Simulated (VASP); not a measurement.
# BAs (l.b) in VASP: single point with LDA

Aim: the single point of BAs (l.b) with LDA.

Everything below comes from runs of VASP 6.6.1. Logs are shortened: lines on timing, memory, paths and dates and some standing lists are left out, and cuts for length are marked.

## 1. The cell of the first run

The cell holds a slab with vacuum, 2 atoms: a = 3.366 Å, b = 3.366 Å, c = 21.340 Å, α = 90.00°, β = 90.00°, γ = 120.00°.

## 2. Single point, LDA

INCAR reads:

```
PREC = Accurate
ENCUT = 420
EDIFF = 1E-6
ISMEAR = 0
SIGMA = 0.04
LREAL = F
LASPH = T
NELM = 120
ALGO = Normal
ISIF = 2
LWAVE = F
LCHARG = T
LDIPOL = T
IDIPOL = 3
DIPOL = 0.5 0.5 0.653
GGA = CA
LELF = T
LVHAR = T
LVACPOTAV = T
NBANDS = 11
GGA_COMPAT = F
NELMDL = -8
```

KPOINTS reads:

```
regular mesh
0
Gamma
  12 12 1
```

POSCAR reads:

```
BAs
1.0
    3.3661435477      0.0000000000      0.0000000000
   -1.6830717739      2.9151658251      0.0000000000
    0.0000000000      0.0000000000     21.3400000000
B As
1 1
Direct
    0.3333333333      0.6666666667      0.6544193272
    0.0000000000      0.0000000000      0.6521200668
```

Potentials or basis: VASP PAW LDA potentials, release 64 (B, As).

The run is started by

```sh
$ cat potpaw_LDA.64/B/POTCAR potpaw_LDA.64/As/POTCAR > POTCAR
$ mpirun -np 1 vasp_std > vasp.out
```

OUTCAR:

```text
PREC = Accurate
   ENCUT = 420
   EDIFF = 1E-6
   ISMEAR = 0
   LREAL = F
   LASPH = T
   NELM = 120
   ISIF = 2
   GGA = CA
   NELMDL = -8

 ion  position               nearest neighbor table
   1  0.333  0.667  0.654-   2 1.94   2 1.94   2 1.94
   2  0.000  0.000  0.652-   1 1.94   1 1.94   1 1.94

  LATTYP: Found a hexagonal cell.
 ALAT       =     3.3661435477
 C/A-ratio  =     6.3395989201

  Lattice vectors:

 A1 = (   3.3661435477,   0.0000000000,   0.0000000000)
 A2 = (  -1.6830717739,   2.9151658251,   0.0000000000)
 A3 = (   0.0000000000,   0.0000000000,  21.3400000000)

Analysis of symmetry for initial positions (statically):
=====================================================================
 Subroutine PRICEL returns:
 Original cell was already a primitive cell.

 Routine SETGRP: Setting up the symmetry group for a
 hexagonal supercell.

 Subroutine GETGRP returns: Found  6 space group operations
 (whereof  6 operations were pure point group operations)
 out of a pool of 24 trial point group operations.

The static configuration has the point symmetry C_3v.

Analysis of symmetry for dynamics (positions and initial velocities):
=====================================================================
 Subroutine PRICEL returns:
 Original cell was already a primitive cell.

 Routine SETGRP: Setting up the symmetry group for a
 hexagonal supercell.

 Subroutine GETGRP returns: Found  6 space group operations
 (whereof  6 operations were pure point group operations)
 out of a pool of 24 trial point group operations.

The dynamic configuration has the point symmetry C_3v.

 Subroutine INISYM returns: Found  6 space group operations
 (whereof  6 operations are pure point group operations),
 and found     1 'primitive' translations

----------------------------------------------------------------------------------------

                                     Primitive cell

  volume of cell :     209.4066

  direct lattice vectors                    reciprocal lattice vectors
     3.366143548  0.000000000  0.000000000     0.297075863  0.171516830  0.000000000
    -1.683071774  2.915165825  0.000000000     0.000000000  0.343033659  0.000000000
     0.000000000  0.000000000 21.340000000     0.000000000  0.000000000  0.046860356

  length of vectors
     3.366143548  3.366143548 21.340000000     0.343033659  0.343033659  0.046860356

  position of ions in fractional coordinates (direct lattice)
     0.333333333  0.666666667  0.654419327
     0.000000000  0.000000000  0.652120067

[... 84 lines left out ...]
   EFERMI =   0.00;   METHOD = LEGACY
   ISMEAR =     0;   SIGMA  =   0.04  broadening in eV -4-tet -1-fermi 0-gaus
   EFERMI_NEDOS =   21; number of points for ismear=-14 and -15
   IALGO  =     38    algorithm
   IMIX   =      4    mixing-type and parameters
     AMIX     =   0.40;   BMIX     =  1.00
     AMIX_MAG =   1.60;   BMIX_MAG =  1.00
  volume/ion in A,a.u.               =     104.70       706.57
  Fermi-wavevector in a.u.,A,eV,Ry     =   0.551368  1.041934  4.136259  0.304006
  Thomas-Fermi vector in A             =   1.583341
   LORBIT       =      0    0 simple, 1 ext, 2 COOP (PROOUT), +10 PAW based schemes
   GGA     = CA    functional components
   LHFCALC =     F    Hartree Fock is set to
   AEXX    =    0.0000 exact exchange contribution
   IVDW    =     0    specifies the selected vdW correction
   LEPSILON=     F    determine dielectric tensor
   LRPA    =     F    only Hartree local field effects (RPA)
 non-spin polarized calculation
 Gauss-broadening in eV      SIGMA  =   0.04
  energy-cutoff  :      420.00
  volume of cell :      209.41
 maximum number of plane-waves:      4130
 NGX is ok and might be reduce to    24
   NGX = 11   NGY = 11   NGZ = 71

 dipolmoment           0.000000      0.000000     -0.000000 electrons x Angstroem

 number of electron       8.0000000 magnetization

 dipolmoment           0.000000      0.000000      0.002274 electrons x Angstroem

 Free energy of the ion-electron system (eV)
  ---------------------------------------------------
  ext. energy  EPLUGINS =         0.00000000
  ---------------------------------------------------
  free energy    TOTEN  =       -11.88990787 eV

  energy without entropy =      -11.88990787  energy(sigma->0) =      -11.88990787

 E-fermi :  -3.4987     XC(G=0):  -2.0887

 val. band max:       -3.7063501856   @ k =   0.3333   0.3333   0.0000
 cond. band min:      -2.9740830488   @ k =   0.3333   0.3333   0.0000
 fundamental gap:      0.7322671368
 Fermi energy:        -3.4986915123

 k-point     1 :       0.0000    0.0000    0.0000
  band No.  band energies     occupation
      1     -17.5748      2.00000
      2      -7.7077      2.00000
      3      -5.2190      2.00000
      4      -5.2190      2.00000
      5      -0.0446      0.00000
      6       0.3039      0.00000
      7       1.1326      0.00000
      8       1.1326      0.00000
      9       1.1716      0.00000
     10       1.4886      0.00000
     11       2.3222      0.00000
[... 239 lines left out ...]
 k-point    19 :       0.3333    0.3333    0.0000
  band No.  band energies     occupation
      1     -14.6794      2.00000
      2     -11.5085      2.00000
      3      -9.7850      2.00000
      4      -3.7064      2.00000
      5      -2.9741      0.00000
      6       2.5509      0.00000
      7       2.9427      0.00000
      8       4.6547      0.00000
      9       5.4849      0.00000
     10       5.9109      0.00000
     11       6.3549      0.00000

------------------------ aborting loop because EDIFF is reached ----------------------------------------

  FORCE on cell =-STRESS in cart. coord.  units (eV):
  Direction    XX          YY          ZZ          XY          YZ          ZX
  --------------------------------------------------------------------------------------
  -------------------------------------------------------------------------------------
  Total       -0.6549176     -0.6549176     -0.0100243      0.0000000      0.0000000      0.0000000
  in kB       -5.0107982     -5.0107982     -0.0766963      0.0000000      0.0000000      0.0000000
  external PRESSURE =      -3.3660976 kB  Pullay stress =       0.0000000 kB

 VOLUME and BASIS-vectors are now :
 -----------------------------------------------------------------------------
  energy-cutoff  :      420.00
  volume of cell :      209.41
      direct lattice vectors                 reciprocal lattice vectors
     3.366143548  0.000000000  0.000000000     0.297075863  0.171516830  0.000000000
    -1.683071774  2.915165825  0.000000000     0.000000000  0.343033659  0.000000000
     0.000000000  0.000000000 21.340000000     0.000000000  0.000000000  0.046860356

 POSITION                                       TOTAL-FORCE (eV/Angst)
 -----------------------------------------------------------------------------------
     -0.00000      1.94344     13.96531         0.000000     -0.000000     -0.083659
      0.00000      0.00000     13.91624        -0.000000      0.000000      0.083659
 -----------------------------------------------------------------------------------
    total drift:                               -0.000000      0.000000     -0.000019

  FREE ENERGIE OF THE ION-ELECTRON SYSTEM (eV)
  ---------------------------------------------------
  free  energy   TOTEN  =       -11.8899078719 eV

  energy  without entropy=      -11.8899078719  energy(sigma->0) =      -11.88990787

 vacuum level on the upper side and lower side of the slab         1.449         1.407
```

Run time: 20 s. Hardware: 1 thread of Intel Xeon 6975P-C (Granite Rapids), shared host; peak memory 0.22 GiB.

Results:

```yaml
Free_energy: -11.8899 eV
Largest_force: 0.084 eV/Å
Band_gap_on_the_k_mesh: 0.73 eV, direct
```

Forces in eV/Å, atoms in the order of the input:
```
B    0.000  0.000 -0.084
As   0.000  0.000  0.084
```

Levels at points of the mesh, in eV from the valence-band top:
```
           k point  band 1  band 2  band 3  band 4  band 5  band 6  band 7  band 8  band 9
(0.00, 0.00, 0.00)  -13.87   -4.00   -1.51   -1.51    3.66    4.01    4.84    4.84    4.88
(0.50, 0.00, 0.00)  -11.47   -8.19   -3.61   -1.06    1.40    2.53    7.51    8.11    8.59
```
